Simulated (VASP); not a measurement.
# TaGe2N3 (P6/mmm) in VASP: single point with PBE

Aim: the single point of TaGe2N3 with PBE.

Everything below comes from runs of VASP 6.6.1. Logs are shortened: lines on timing, memory, paths and dates and some standing lists are left out, and cuts for length are marked.

### 1 The cell of the first run

Symmetry: P6/mmm, No. 191, hexagonal system. The conventional cell has a = 5.388 Å, b = 5.388 Å, c = 3.746 Å, α = 90.00°, β = 90.00°, γ = 120.00°. Within 2.5 Å of Ta (site symmetry 6/mmm) lie 2 N at 1.87 Å. Ge (site symmetry -6m2) has 2 N at 1.87 Å within 2.5 Å. Within 2.5 Å of N (site symmetry -6m2) lie 2 Ge at 1.87 Å. N (site symmetry 6/mmm) has 2 Ta at 1.87 Å within 2.5 Å.

The cell was generated, and may not be a known phase.

### 2 Single point, PBE

Contents of INCAR:

```
SYSTEM = TaGe2N3
ALGO     = Normal         ! electronic algorithm
EDIFF    = 1E-6           ! SCF threshold, eV
ENCUT    = 700            ! plane-wave cutoff, eV
GGA      = PE             ! functional
GGA_COMPAT= .FALSE.      
ISIF     = 2              ! what is computed and relaxed
ISMEAR   = 0              ! smearing method
LASPH    = .TRUE.         ! aspherical terms in the spheres
LCHARG   = .FALSE.        ! write CHGCAR
LREAL    = .FALSE.        ! projectors in reciprocal space
LWAVE    = .FALSE.        ! write WAVECAR
NBANDS   = 37             ! bands
NELM     = 120            ! most SCF steps
PREC     = Accurate       ! precision mode
SIGMA    = 0.1            ! smearing width, eV
```

Contents of KPOINTS:

```
k-points
0
G
  9 9 10
  0 0 0
```

Contents of POSCAR:

```
TaGe2N3
1.0
    5.3877319670      0.0000000000      0.0000000000
   -2.6938659835      4.6659127522      0.0000000000
    0.0000000000      0.0000000000      3.7462929238
Ta Ge N
1 2 3
Direct
    0.0000000000      0.0000000000      0.0000000000
    0.3333333333      0.6666666667      0.0000000000
    0.6666666667      0.3333333333      0.0000000000
    0.3333333333      0.6666666667      0.5000000000
    0.6666666667      0.3333333333      0.5000000000
    0.0000000000      0.0000000000      0.5000000000
```

Potentials or basis: VASP PAW PBE potentials, release 64 (Ta_sv_GW, Ge_d, N).

Started as:

```bash
$ cat potpaw_PBE.64/Ta_sv_GW/POTCAR potpaw_PBE.64/Ge_d/POTCAR potpaw_PBE.64/N/POTCAR > POTCAR
$ mpirun -np 1 vasp_std > vasp.out
```

OUTCAR:

```text
SYSTEM = TaGe2N3
   EDIFF = 1E-6
   ENCUT = 700
   GGA = PE
   ISIF = 2
   ISMEAR = 0
   LASPH = .TRUE.
   LREAL = .FALSE.
   NELM = 120
   PREC = Accurate

 ion  position               nearest neighbor table
   1  0.000  0.000  0.000-   6 1.87   6 1.87   2 3.11   3 3.11   2 3.11   3 3.11   3 3.11   2 3.11

   2  0.333  0.667  0.000-   4 1.87   4 1.87   1 3.11   1 3.11   1 3.11
   3  0.667  0.333  0.000-   5 1.87   5 1.87   1 3.11   1 3.11   1 3.11
   4  0.333  0.667  0.500-   2 1.87   2 1.87
   5  0.667  0.333  0.500-   3 1.87   3 1.87
   6  0.000  0.000  0.500-   1 1.87   1 1.87

  LATTYP: Found a hexagonal cell.
 ALAT       =     5.3877319670
 C/A-ratio  =     0.6953376572

  Lattice vectors:

 A1 = (   5.3877319670,   0.0000000000,   0.0000000000)
 A2 = (  -2.6938659835,   4.6659127522,   0.0000000000)
 A3 = (   0.0000000000,   0.0000000000,   3.7462929238)

Analysis of symmetry for initial positions (statically):
=====================================================================
 Subroutine PRICEL returns:
 Original cell was already a primitive cell.

 Routine SETGRP: Setting up the symmetry group for a
 hexagonal supercell.

 Subroutine GETGRP returns: Found 24 space group operations
 (whereof 24 operations were pure point group operations)
 out of a pool of 24 trial point group operations.

The static configuration has the point symmetry D_6h.

Analysis of symmetry for dynamics (positions and initial velocities):
=====================================================================
 Subroutine PRICEL returns:
 Original cell was already a primitive cell.

 Routine SETGRP: Setting up the symmetry group for a
 hexagonal supercell.

 Subroutine GETGRP returns: Found 24 space group operations
 (whereof 24 operations were pure point group operations)
 out of a pool of 24 trial point group operations.

The dynamic configuration has the point symmetry D_6h.

 Subroutine INISYM returns: Found 24 space group operations
 (whereof 24 operations are pure point group operations),
 and found     1 'primitive' translations

----------------------------------------------------------------------------------------

                                     Primitive cell

  volume of cell :      94.1769

  direct lattice vectors                    reciprocal lattice vectors
     5.387731967  0.000000000  0.000000000     0.185606858  0.107160169  0.000000000
    -2.693865983  4.665912752  0.000000000     0.000000000  0.214320338  0.000000000
     0.000000000  0.000000000  3.746292924     0.000000000  0.000000000  0.266930542

  length of vectors
     5.387731967  5.387731967  3.746292924     0.214320338  0.214320338  0.266930542

  position of ions in fractional coordinates (direct lattice)
     0.000000000  0.000000000  0.000000000
     0.333333333  0.666666667  0.000000000
     0.666666667  0.333333333  0.000000000
     0.333333333  0.666666667  0.500000000
     0.666666667  0.333333333  0.500000000
     0.000000000  0.000000000  0.500000000

  ion indices of the primitive-cell ions
   primitive index   ion index
                 1           1
                 2           2
                 3           3
                 4           4
                 5           5
                 6           6

----------------------------------------------------------------------------------------

 KPOINTS: k-points

Automatic generation of k-mesh.
 Grid dimensions read from file:
 generate k-points for:    9    9   10

 Generating k-lattice:

  Cartesian coordinates                     Fractional coordinates (reciprocal lattice)
     0.020622984  0.011906685  0.000000000     0.111111111  0.000000000  0.000000000
     0.000000000  0.023813371  0.000000000     0.000000000  0.111111111  0.000000000
     0.000000000  0.000000000  0.026693054     0.000000000  0.000000000  0.100000000

  Length of vectors
     0.023813371  0.023813371  0.026693054

  Shift w.r.t. Gamma in fractional coordinates (k-lattice)
     0.000000000  0.000000000  0.000000000

 Subroutine IBZKPT returns following result:
 ===========================================

 Found     72 irreducible k-points:

 Following reciprocal coordinates:
            Coordinates               Weight
  0.000000  0.000000  0.000000      1.000000
  0.111111  0.000000  0.000000      6.000000
  0.222222 -0.000000  0.000000      6.000000
  0.333333  0.000000  0.000000      6.000000
  0.444444 -0.000000  0.000000      6.000000
  0.111111  0.111111  0.000000      6.000000
[... 16 lines left out ...]
  0.333333  0.222222  0.100000     24.000000
  0.333333  0.333333  0.100000      4.000000
 [... further k-points ...]
   k-points           NKPTS =     72   k-points in BZ     NKDIM =     72   number of bands    NBANDS=     37
   number of dos      NEDOS =    301   number of ions     NIONS =      6
   total plane-waves  NPLWV =  73728
   dimension x,y,z NGX =    48 NGY =   48 NGZ =   32
   dimension x,y,z NGXF=    96 NGYF=   96 NGZF=   64
   ions per type =               1   2   3
   NGX,Y,Z   is equivalent  to a cutoff of  14.81, 14.81, 14.20 a.u.
   NGXF,Y,Z  is equivalent  to a cutoff of  29.62, 29.62, 28.40 a.u.
 SYSTEM =  TaGe2N3
   PREC   = accura    normal or accurate (medium, high low for compatibility)
   ISTART =      0    job   : 0-new  1-cont  2-samecut
   ICHARG =      2    charge: 1-file 2-atom 10-const
   ISPIN  =      1    spin polarized calculation?
   LNONCOLLINEAR =      F non collinear calculations
   LSORBIT =      F    spin-orbit coupling
   LASPH  =      T    aspherical Exc in radial PAW
   ENCUT  =  700.0 eV  51.45 Ry    7.17 a.u.  11.62 11.62  8.08*2*pi/ulx,y,z
   NELM   =    120;   NELMIN=  2; NELMDL= -5     # of ELM steps
   EDIFF  = 0.1E-05   stopping-criterion for ELM
   LREAL  =      F    real-space projection
   EDIFFG = 0.1E-04   stopping-criterion for IOM
   NSW    =      0    number of steps for IOM
   IBRION =     -1    ionic relax: 0-MD 1-quasi-New 2-CG
   NFREE  =      0    steps in history (QN), initial steepest desc. (CG)
   ISIF   =      2    stress and relaxation
   ISYM   =      2    0-nonsym 1-usesym 2-fastsym
   POTIM  = 0.5000    time-step for ionic-motion
   TEBEG  =    0.0;   TEEND  =   0.0 temperature during run
   PSTRESS=    0.0 pullay stress
   NELECT =      56.0000    total number of electrons
   NUPDOWN=      -1.0000    fix difference up-down
   EMIN   =  10.00;   EMAX   =-10.00  energy-range for DOS
   EFERMI =   0.00;   METHOD = LEGACY
   ISMEAR =     0;   SIGMA  =   0.10  broadening in eV -4-tet -1-fermi 0-gaus
   EFERMI_NEDOS =   21; number of points for ismear=-14 and -15
   IALGO  =     38    algorithm
   IMIX   =      4    mixing-type and parameters
     AMIX     =   0.40;   BMIX     =  1.00
     AMIX_MAG =   1.60;   BMIX_MAG =  1.00
  volume/ion in A,a.u.               =      15.70       105.92
  Fermi-wavevector in a.u.,A,eV,Ry     =   1.376647  2.601486 25.785192  1.895158
  Thomas-Fermi vector in A             =   2.501873
   LORBIT       =      0    0 simple, 1 ext, 2 COOP (PROOUT), +10 PAW based schemes
   GGA     = PE    functional components
   LHFCALC =     F    Hartree Fock is set to
   AEXX    =    0.0000 exact exchange contribution
   IVDW    =     0    specifies the selected vdW correction
   LEPSILON=     F    determine dielectric tensor
   LRPA    =     F    only Hartree local field effects (RPA)
 non-spin polarized calculation
 Gauss-broadening in eV      SIGMA  =   0.10
  energy-cutoff  :      700.00
  volume of cell :       94.18
 maximum number of plane-waves:      3988
 NGX is ok and might be reduce to    48

 number of electron      56.0000005 magnetization

 Free energy of the ion-electron system (eV)
  ---------------------------------------------------
  ext. energy  EPLUGINS =         0.00000000
  ---------------------------------------------------
  free energy    TOTEN  =       -40.80675578 eV

  energy without entropy =      -40.78601817  energy(sigma->0) =      -40.79638697

 E-fermi :   4.4690     XC(G=0): -10.7224

 val. band max:        4.4665662763   @ k =   0.4444   0.1111   0.2000
 cond. band min:       4.4738550514   @ k =   0.1111   0.0000   0.5000
 fundamental gap:      0.0072887750
 Fermi energy:         4.4690455431

 k-point     1 :       0.0000    0.0000    0.0000
  band No.  band energies     occupation
      1     -63.8431      2.00000
      2     -30.3969      2.00000
      3     -30.3969      2.00000
      4     -30.1788      2.00000
      5     -19.8722      2.00000
      6     -19.8487      2.00000
[... 29 lines left out ...]
     36       9.1909      0.00000
     37       9.1909      0.00000

 k-point     2 :       0.1111    0.0000    0.0000
  band No.  band energies     occupation
      1     -63.8431      2.00000
      2     -30.3970      2.00000
      3     -30.3969      2.00000
      4     -30.1787      2.00000
      5     -19.8716      2.00000
      6     -19.8496      2.00000
[... 29 lines left out ...]
     36       9.6339      0.00000
     37       9.8364      0.00000

 k-point     3 :       0.2222   -0.0000    0.0000
  band No.  band energies     occupation
      1     -63.8431      2.00000
      2     -30.3972      2.00000
      3     -30.3970      2.00000
      4     -30.1787      2.00000
      5     -19.8700      2.00000
      6     -19.8519      2.00000
[... 29 lines left out ...]
     36      10.3280      0.00000
     37      11.0703      0.00000
[... 761 lines left out ...]
 k-point    23 :       0.3333    0.2222    0.1000
  band No.  band energies     occupation
      1     -63.8430      2.00000
      2     -30.3967      2.00000
      3     -30.3964      2.00000
      4     -30.1888      2.00000
      5     -19.8586      2.00000
      6     -19.8538      2.00000
[... 29 lines left out ...]
     36      10.1004      0.00000
     37      11.3968      0.00000

 k-point    24 :       0.3333    0.3333    0.1000
  band No.  band energies     occupation
      1     -63.8429      2.00000
      2     -30.3966      2.00000
      3     -30.3966      2.00000
      4     -30.1888      2.00000
      5     -19.8563      2.00000
      6     -19.8563      2.00000
[... 29 lines left out ...]
     36       9.2202      0.00000
     37      11.2227      0.00000

 [... further k-points ...]

------------------------ aborting loop because EDIFF is reached ----------------------------------------

  FORCE on cell =-STRESS in cart. coord.  units (eV):
  Direction    XX          YY          ZZ          XY          YZ          ZX
  --------------------------------------------------------------------------------------
  -------------------------------------------------------------------------------------
  Total       -0.0900598     -0.0900598     -0.0344498      0.0000000      0.0000000      0.0000000
  in kB       -1.5321360     -1.5321360     -0.5860739      0.0000000      0.0000000      0.0000000
  external PRESSURE =      -1.2167820 kB  Pullay stress =       0.0000000 kB

 VOLUME and BASIS-vectors are now :
 -----------------------------------------------------------------------------
  energy-cutoff  :      700.00
  volume of cell :       94.18
      direct lattice vectors                 reciprocal lattice vectors
     5.387731967  0.000000000  0.000000000     0.185606858  0.107160169  0.000000000
    -2.693865983  4.665912752  0.000000000     0.000000000  0.214320338  0.000000000
     0.000000000  0.000000000  3.746292924     0.000000000  0.000000000  0.266930542

 POSITION                                       TOTAL-FORCE (eV/Angst)
 -----------------------------------------------------------------------------------
      0.00000      0.00000      0.00000        -0.000000      0.000000      0.000000
     -0.00000      3.11061      0.00000         0.000000     -0.000000      0.000000
      2.69387      1.55530      0.00000        -0.000000      0.000000     -0.000000
     -0.00000      3.11061      1.87315         0.000000     -0.000000      0.000000
      2.69387      1.55530      1.87315        -0.000000      0.000000      0.000000
      0.00000      0.00000      1.87315        -0.000000      0.000000      0.000000
 -----------------------------------------------------------------------------------
    total drift:                               -0.000000      0.000000      0.000000

  FREE ENERGIE OF THE ION-ELECTRON SYSTEM (eV)
  ---------------------------------------------------
  free  energy   TOTEN  =       -40.8067557767 eV

  energy  without entropy=      -40.7860181659  energy(sigma->0) =      -40.79638697
```

Run time: 6.1 min. Hardware: 1 thread of Intel Xeon Platinum 8488C (Sapphire Rapids), shared host; peak memory 0.52 GiB.

Results:

```yaml
Free_energy: -40.8068 eV
Pressure: -0.1 GPa
Band_gap_on_the_k_mesh: zero (bands 28 and 29 overlap by 0.81 eV)
```

Stress tensor (GPa, compression positive):
```
-0.15  0.00  0.00
 0.00 -0.15  0.00
 0.00  0.00 -0.06
```

Caveat: spin-orbit coupling is left out, which moves the levels of the heavy elements.
